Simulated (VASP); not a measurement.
Wanted: the native input for a VASP 6.6.1 run.

| Quantity | Value |
| --- | --- |
| Task | single point |
| Functional | PBE |
| Dispersion | D3(BJ) |
| Potentials or basis | VASP PAW PBE potentials, release 64 (Ir, O, C) |
| Cutoff | 520 eV |
| k mesh | 6 × 6 × 1 |
| Occupations | gaussian, width 0.1 eV |
| Spin | no spin polarisation |
| Dipole correction | yes |
| Further INCAR settings | ALGO = Normal; EDIFF = 1e-06; NBANDS = 72 |

The structure of Ir12CO lies in POSCAR:

```
Ir12CO
1.0
    5.4309029927      0.0000000000      0.0000000000
   -2.7154514963      4.7032999572      0.0000000000
    0.0000000000      0.0000000000     23.3903533333
Ir O C
12 1 1
Direct
    0.3333333333      0.1666666667      0.1710106702
    0.3333333333      0.6666666667      0.1710106702
    0.8333333333      0.1666666667      0.1710106702
    0.8333333333      0.6666666667      0.1710106702
    0.1666666667      0.3333333333      0.2637950696
    0.1666666667      0.8333333333      0.2637950696
    0.6666666667      0.3333333333      0.2637950696
    0.6666666667      0.8333333333      0.2637950696
    0.0000000000      0.0000000000      0.3565723533
    0.0000000000      0.5000000000      0.3565723533
    0.5000000000      0.0000000000      0.3565723533
    0.5000000000      0.5000000000      0.3565723533
    0.1666666667      0.3333333333      0.4848303560
    0.1666666667      0.3333333333      0.5339959237
```

One way to write it, as run:

INCAR

```
ALGO = Normal
DIPOL = 0.5 0.5 0.299
EDIFF = 1E-6
ENCUT = 520
GGA = PE
IDIPOL = 3
ISIF = 2
ISMEAR = 0
IVDW = 12
LASPH = T
LCHARG = F
LDIPOL = T
LREAL = F
LWAVE = F
NBANDS = 72
NELM = 60
PREC = Accurate
SIGMA = 0.1
```

KPOINTS

```
k-points
0
Gamma
  6 6 1
```

Potentials or basis: VASP PAW PBE potentials, release 64 (Ir, O, C).

Command:

```bash
$ cat potpaw_PBE.64/Ir/POTCAR potpaw_PBE.64/O/POTCAR potpaw_PBE.64/C/POTCAR > POTCAR
$ mpirun -np 1 vasp_std > vasp.out
```

It gave:

```
Largest force              : 0.861 eV/Å
Band gap on the k mesh     : zero (bands 59 and 60 overlap by 1.17 eV)
Dispersion energy per atom : -0.429 eV
```

Caveat: spin-orbit coupling is left out, which moves the levels of the heavy elements.

Wall time 8.9 min on 1 thread of Intel(R) Xeon(R) 6975P-C (Granite Rapids) (shared host), peak memory 0.76 GiB.
